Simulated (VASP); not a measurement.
Set up this calculation in VASP 6.6.1, as the native input.

* Task: relaxation of cell and atoms
* Functional: PBE
* Potentials or basis: VASP PAW PBE potentials, release 64 (Te, Pt)
* Cutoff: 500 eV
* k mesh: 6 × 6 × 3
* Occupations: gaussian, width 0.2 eV
* Spin: no spin polarisation
* Dipole correction: no
* Further INCAR settings: ALGO = Normal; EDIFF = 1e-07; IBRION = 2; EDIFFG = -0.08; NSW = 36; ISIF = 3

The structure of TePt2 lies in POSCAR:

```
TePt2
1.0
    3.3679563300      0.0000000000      0.0000000000
    0.0000000000      3.3679563300      0.0000000000
    0.0000000000      0.0000000000      6.3674847700
Te Pt
1 2
Direct
    0.0000000000      0.0000000000      0.0000000000
    0.0000000000      0.0000000000      0.3353253100
    0.0000000000      0.0000000000      0.6646746900
```

The cell was generated, and may not be a known phase.

One way to write it, as run:

INCAR

```
SYSTEM = TePt2
PREC = Accurate
ENCUT = 500
EDIFF = 1E-7
ISMEAR = 0
SIGMA = 0.2
LREAL = .False.
LASPH = .True.
NELM = 120
ALGO = Normal
ISIF = 3
LWAVE = .False.
LCHARG = .False.
GGA = PE
IBRION = 2
NSW = 36
EDIFFG = -0.08
GGA_COMPAT = .False.
NELMIN = 4
```

KPOINTS

```
regular mesh
0
Gamma
  6 6 3
  0 0 0
```

Potentials or basis: VASP PAW PBE potentials, release 64 (Te, Pt).

The run is started by

```sh
$ cat potpaw_PBE.64/Te/POTCAR potpaw_PBE.64/Pt/POTCAR > POTCAR
$ mpirun -np 1 vasp_std > vasp.out
```

It gave:

```yaml
Relaxed_volume: 21.42 Å³/atom
Relaxed_cell: a = 2.871 Å, b = 2.871 Å, c = 7.799 Å, α = 90.00°, β = 90.00°, γ = 90.00°
Space_group_after_relaxing_to_0.1_Å: P4/mmm (No. 123)
Pressure_after_relaxing: 0.0 GPa
Largest_force_after_relaxing: 0.014 eV/Å
Band_gap_on_the_k_mesh: zero (bands 13 and 14 overlap by 2.32 eV)
```

Caveat: a cell axis changed by over 15 % at a fixed basis, so the end point is rough; spin-orbit coupling is left out, which moves the levels of the heavy elements.

Run time: 8.2 min on 1 thread of Intel Xeon 8481C (shared host), peak memory 0.22 GiB.
